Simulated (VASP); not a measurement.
# Ni: single point with PBEsol

Crystal: Ni.

```
CELL_PARAMETERS angstrom
2.44963 0.00000 0.00000
-1.22481 2.12144 0.00000
0.00000 0.00000 4.01473
ATOMIC_POSITIONS crystal
Ni 0.33333 0.66667 0.25000
Ni 0.66667 0.33333 0.75000
```

This isn't the form of Ni at room conditions, which is fcc.

* Program: VASP 6.6.1
* Task: single point
* Functional: PBEsol
* Potentials or basis: VASP PAW PBE potentials, release 64 (Ni)
* Cutoff: 520 eV
* k mesh: 15 × 15 × 8
* Occupations: fermi-dirac, width 0.1 eV
* Spin: collinear spin, antiferromagnetic start
* Starting moments: [1.0, -1.0] μB

```json
{
 "Pressure": "-0.9 GPa",
 "Band gap on the k mesh": "zero (filled and empty bands overlap)",
 "Net moment": "0.00 μB per cell",
 "Valence electrons inside the program's atomic spheres": "Ni 9.39"
}
```

Stress tensor (GPa, compression positive):
```
-1.21  0.00  0.00
 0.00 -1.21  0.00
 0.00  0.00 -0.42
```

Levels at points of the mesh, in eV from the Fermi level:
Spin up:
```
           k point  band 6  band 7  band 8  band 9  band 10  band 11  band 12  band 13  band 14  band 15
(0.00, 0.00, 0.00)   -1.64   -1.64   -1.21   -1.21    -0.34    -0.18    -0.18     6.26    23.04    25.34
(0.00, 0.00, 0.50)   -1.99   -1.99   -1.99   -0.48    -0.48    -0.48    -0.48    14.95    14.95    23.78
```
Spin down:
```
           k point  band 6  band 7  band 8  band 9  band 10  band 11  band 12  band 13  band 14  band 15
(0.00, 0.00, 0.00)   -1.64   -1.64   -1.21   -1.21    -0.34    -0.18    -0.18     6.26    23.04    25.34
(0.00, 0.00, 0.50)   -1.99   -1.99   -1.99   -0.48    -0.48    -0.48    -0.48    14.95    14.95    23.78
```

Run time: 2.2 min on 1 thread of Oxide Virtual Turin-like Processor (shared host), peak memory 0.16 GiB.

Caveat: the moments typed at the start vanished in this run; the PAW data sets were made with another functional, which shifts forces and pressure a little.
